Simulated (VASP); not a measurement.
Set up this calculation in VASP 6.6.1, as the native input.

```yaml
Task: electric field gradients
Functional: LDA
Potentials_or_basis: VASP PAW LDA potentials, release 64 (W_sv, S)
Cutoff: 520 eV
k_mesh: 13 × 13 × 13
Occupations: fermi-dirac, width 0.08 eV
Spin: no spin polarisation
Dipole_correction: no
Further_INCAR_settings: ALGO = Normal; EDIFF = 1e-08; NBANDS = 20
```

The structure of WS2 lies in POSCAR:

```
WS2
1.0
    1.5082507213      0.8342129931      6.1384236332
   -1.6497500473      0.8657930007      6.1700036409
   -0.0434005741     -1.8849058938      6.1815627259
W S
1 2
Direct
    0.0000000000      0.0000000000      0.0000000000
    0.7503000000      0.7503000000      0.7503000000
    0.5810000000      0.5810000000      0.5810000000
```

This cell differs from its parent crystal: equal xy, yz and zx shear strains of -2 %.

The input as run:

INCAR

```
PREC = Accurate
ENCUT = 520
EDIFF = 1E-8
ISMEAR = -1
SIGMA = 0.08
LREAL = False
LASPH = True
NELM = 80
ALGO = Normal
ISIF = 2
LWAVE = False
LCHARG = False
GGA = CA
LEFG = True
NBANDS = 20
KPAR = 4
```

KPOINTS

```
Automatic mesh
0
Gamma
  13 13 13
```

Potentials or basis: VASP PAW LDA potentials, release 64 (W_sv, S).

Command:

```console
$ cat potpaw_LDA.64/W_sv/POTCAR potpaw_LDA.64/S/POTCAR > POTCAR
$ mpirun -np 4 vasp_std > vasp.out
```

It gave:

```
Pressure                                : -3.0 GPa
Largest force                           : 0.651 eV/Å
Band gap on the k mesh                  : 0.99 eV (least direct gap 2.03 eV)
Largest electric field gradient by atom : W -173.4; S -51.2, -42.7 V/Å²
```

Caveat: the cell differs from its parent crystal (equal xy, yz and zx shear strains of -2 %); the cell stands under tension; without QUAD_EFG the Cq values of the log hold for a quadrupole moment of 1 mb, not for the nuclei; spin-orbit coupling is left out, which moves the levels of the heavy elements.

It took 26 min on 4 MPI ranks on Oxide Virtual Turin-like Processor, with other jobs on the host, peak memory 1.1 GiB a rank.
